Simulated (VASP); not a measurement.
Crystal: Hf3C2.

```
Hf C
1.0
     1.61278    0.93114    7.78595
    -1.61278    0.93114    7.78595
     0.00000   -1.86228    7.78595
Hf C
3 2
Direct
  0.77898 0.77898 0.77898
  0.22102 0.22102 0.22102
  0.00000 0.00000 0.00000
  0.61113 0.61113 0.61113
  0.38887 0.38887 0.38887
```

```yaml
Program: VASP 6.6.1
Task: relaxation of cell and atoms
Functional: PBEsol
Potentials_or_basis: VASP PAW PBE potentials, release 64 (Hf_pv, C)
Cutoff: 600 eV
k_mesh: 6 × 6 × 6
Occupations: gaussian, width 0.1 eV
Spin: no spin polarisation
```

At the start: pressure 3.8 GPa; volume 14.03 Å³/atom.

Problem. Where does the relaxation end?

Solution. Over 8 steps the energy falls by 56.1 meV/atom and the volume is 14.56 Å³/atom (+3.8 %); space group R-3m (No. 166, to 0.1 Å) before and after.

The path:
```tsv
step	energy change (eV)	largest force (eV/Å)	pressure (GPa)	volume (Å³)
1	0.0000	1.6765	3.84	70.15
2	-0.2614	0.3665	-3.08	73.63
3	-0.2618	0.4218	-2.84	73.48
4	-0.2449	0.4688	5.20	71.21
5	-0.2763	0.1523	0.30	72.55
6	-0.2793	0.0926	0.12	72.68
7	-0.2799	0.0525	0.00	72.77
8	-0.2806	0.0101	0.00	72.82
```

Final structure:
```xyz
5
Lattice="1.6320 0.9423 7.8927 -1.6320 0.9423 7.8927 0.0000 -1.8845 7.8927" Properties=species:S:1:pos:R:3 pbc="T T T"
Hf    0.0000    0.0000   18.3409
Hf    0.0000    0.0000    5.3372
Hf    0.0000    0.0000    0.0000
C     0.0000    0.0000   14.4157
C     0.0000    0.0000    9.2624
```

Caveat: the k points lie up to 0.37 Å⁻¹ apart in the final cell, too coarse for converged energies and pressures of a metal; the PAW data sets were made with another functional, which shifts forces and pressure a little.

Timing: the PBEsol cell relaxation behind this (5 atoms in its input) needed 16 min (wall time) on one MPI rank of AMD EPYC 9R45 (Zen 5). Launch command: `mpirun -np 1 vasp_std > vasp.out`. The host was shared with other jobs, which can slow a run.
